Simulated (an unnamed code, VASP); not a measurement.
**One calculation of TlH4, two programs**

File INCAR:

```
SYSTEM = TlH4
PREC = Accurate ; ENCUT = 1230
EDIFF = 1E-7 ; ISMEAR = 0
SIGMA = 0.1 ; LREAL = .False.
LASPH = .True. ; NELM = 120
ALGO = Normal ; ISIF = 3
LWAVE = .False. ; LCHARG = .False.
GGA = PE ; IBRION = 2
NSW = 90 ; EDIFFG = -0.04
GGA_COMPAT = .False. ; NELMIN = 4
```

File KPOINTS:

```
Automatic mesh
0
Gamma
  4 4 4
  0 0 0
```

File POSCAR:

```
TlH4
1.0
    0.0000000000      3.9556804000      3.9556804000
    3.9556804000      0.0000000000      3.9556804000
    3.9556804000      3.9556804000      0.0000000000
Tl H
2 8
Direct
    0.5000000000      0.5000000000      0.5000000000
    0.7500000000      0.7500000000      0.7500000000
    0.8974584700      0.8974584700      0.8974584700
    0.8974584700      0.8974584700      0.3076246000
    0.8974584700      0.3076246000      0.8974584700
    0.3076246000      0.8974584700      0.8974584700
    0.3525415300      0.3525415300      0.9423754000
    0.3525415300      0.3525415300      0.3525415300
    0.3525415300      0.9423754000      0.3525415300
    0.9423754000      0.3525415300      0.3525415300
```

Input for the unnamed code:

```yaml
crystal:
  lattice:
    - [0.0, 3.9556804, 3.9556804]
    - [3.9556804, 0.0, 3.9556804]
    - [3.9556804, 3.9556804, 0.0]
  atoms:
    - { symbol: Tl, position: [0.5, 0.5, 0.5] }
    - { symbol: Tl, position: [0.75, 0.75, 0.75] }
    - { symbol: H, position: [0.89745847, 0.89745847, 0.89745847] }
    - { symbol: H, position: [0.89745847, 0.89745847, 0.3076246] }
    - { symbol: H, position: [0.89745847, 0.3076246, 0.89745847] }
    - { symbol: H, position: [0.3076246, 0.89745847, 0.89745847] }
    - { symbol: H, position: [0.35254153, 0.35254153, 0.9423754] }
    - { symbol: H, position: [0.35254153, 0.35254153, 0.35254153] }
    - { symbol: H, position: [0.35254153, 0.9423754, 0.35254153] }
    - { symbol: H, position: [0.9423754, 0.35254153, 0.35254153] }
basis:
  ecutwfc: 420
kpoints:
  mp_grid: { grid: [4, 4, 4] }
hamiltonian:
  xc: pbe
scf:
  occupations: { method: gaussian, width: 0.1 }
  lower_state_search: "off"
output:
  forces: true
  stress: true
  eigenvalues: true
relax:
  adjacent_minimum: "off"
  f_tol: 0.04
  max_steps: 70
  cell: { stress_tol: 0.4 }
```

Alike in both runs: task relaxation of cell and atoms; functional PBE; k mesh 4 × 4 × 4; occupations gaussian, width 0.1 eV; no spin polarisation.

```csv
,VASP,unnamed code
version,VASP 6.6.1,unnamed code
potentials or method,"VASP PAW PBE potentials, release 64 (Tl_d, H_h)","scalar-relativistic, plane waves, PAW"
plane-wave cutoff (eV),1230,420
valence electrons in the cell,34,34
```

```tsv
	VASP	unnamed code	unnamed code less VASP
gap on the k mesh at the Fermi level, each at its own relaxed structure (eV)	none	none	-
relaxed volume (Å³/atom)	10.83	11.39	+0.561
relaxed length of the cell vector where the two differ most in proportion (Å)	5.350	5.441	+0.0909
```

A gap of «none» marks a metal or a gap that the smearing closes. One of these differences is far larger than is usual between the two programs; its cause wasn't traced.

Neither program's run includes spin-orbit coupling.

Run times:

- unnamed code: 19 s of wall time on 1 thread of an Intel Xeon at 2.7 GHz, started by `dft run input.yaml --threads 1 --pin off --max-ram 2560MiB --backend cpu --events-out ev --progress --plain --runs-dir out`.

Each time is that of a single run on a host shared with other jobs, which can slow it. The unnamed code's time covers its whole relaxation, of 5 steps. The unnamed code was a development build. These times show the scale of the cost.
